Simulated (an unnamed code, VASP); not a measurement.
# WSe2 in VASP and in the unnamed code

File INCAR:

```
PREC = Accurate
ENCUT = 520
EDIFF = 1E-7
ISMEAR = 0
SIGMA = 0.05
LREAL = F
LASPH = T
NELM = 80
ALGO = Normal
ISIF = 2
LWAVE = F
LCHARG = T
GGA = PS
LELF = T
LVHAR = T
NBANDS = 20
```

File KPOINTS:

```
regular mesh
0
Gamma
  12 12 2
```

POSCAR

```
WSe2
1.0
    3.3910314255      0.0869513525      0.1506370202
   -1.6202136327      2.8633190719     -0.0613826574
    0.7562929879      0.0807906817     16.3503663442
W Se
1 2
Direct
   -0.0005990251     -0.0014961200     -0.0024218494
    0.3131915205      0.6679056498      0.1048375090
    0.3540741712      0.6669238035      0.8975843404
```

Input for the unnamed code:

```yaml
crystal:
  lattice:
    - [3.3910314255, 0.0869513525, 0.1506370202]
    - [-1.6202136327, 2.8633190719, -0.0613826574]
    - [0.7562929879, 0.0807906817, 16.3503663442]
  atoms:
    - { symbol: W, position: [-0.0005990251, -0.00149612, -0.0024218494] }
    - { symbol: Se, position: [0.3131915205, 0.6679056498, 0.104837509] }
    - { symbol: Se, position: [0.3540741712, 0.6669238035, 0.8975843404] }
basis:
  ecutwfc: 420
kpoints:
  mp_grid: { grid: [12, 12, 2] }
hamiltonian:
  xc: pbesol
scf:
  occupations: { method: gaussian, width: 0.05 }
output:
  forces: true
  stress: true
  eigenvalues: true
```

Change from the starting cell: all atoms moved at random (sigma 0.1 Å a component), cell strained at random (sigma 0.05).

Alike in both runs: task single point; functional PBEsol; k mesh 12 × 12 × 2; occupations gaussian, width 0.05 eV; no spin polarisation.

|  | VASP | unnamed code |
| --- | --- | --- |
| version | VASP 6.6.1 | unnamed code |
| potentials or method | VASP PAW PBE potentials, release 64 (W_sv, Se) | scalar-relativistic, plane waves, PAW |
| plane-wave cutoff (eV) | 520 | 420 |
| valence electrons in the cell | 26 | 46 |

The unnamed code gave:

- gap on the k mesh at the Fermi level (eV): 1.39
- least direct gap on the mesh (eV): 1.39
- rms of the force components (eV/Å): 0.825

**Question.** What did VASP give for the same quantities?

**Answer.** gap on the k mesh at the Fermi level (eV): 1.38; least direct gap on the mesh (eV): 1.38; rms of the force components (eV/Å): 0.821.

VASP's potentials were made for PBE, not for PBEsol. Atom by atom the forces differ by 0.023 eV/Å (rms over components). With one functional, cell and mesh, what is left measures potentials, basis and numerics. VASP's potentials hold 26 valence electrons a cell and the unnamed code's 46, so a difference there can come from the potentials and not from the codes.

Spin-orbit coupling is off throughout.

Cost of the runs:

- unnamed code: 20 s of wall time on 2 threads of an Arm Neoverse V2, started by `dft run input.yaml --threads 2 --pin off --max-ram 5120MiB --backend cpu --events-out ev --progress --plain --runs-dir out`.

Each run was timed once on a host shared with other jobs, which can slow it. A time includes anything else that the run computed. The unnamed code was a development build. These times show the scale of the cost.
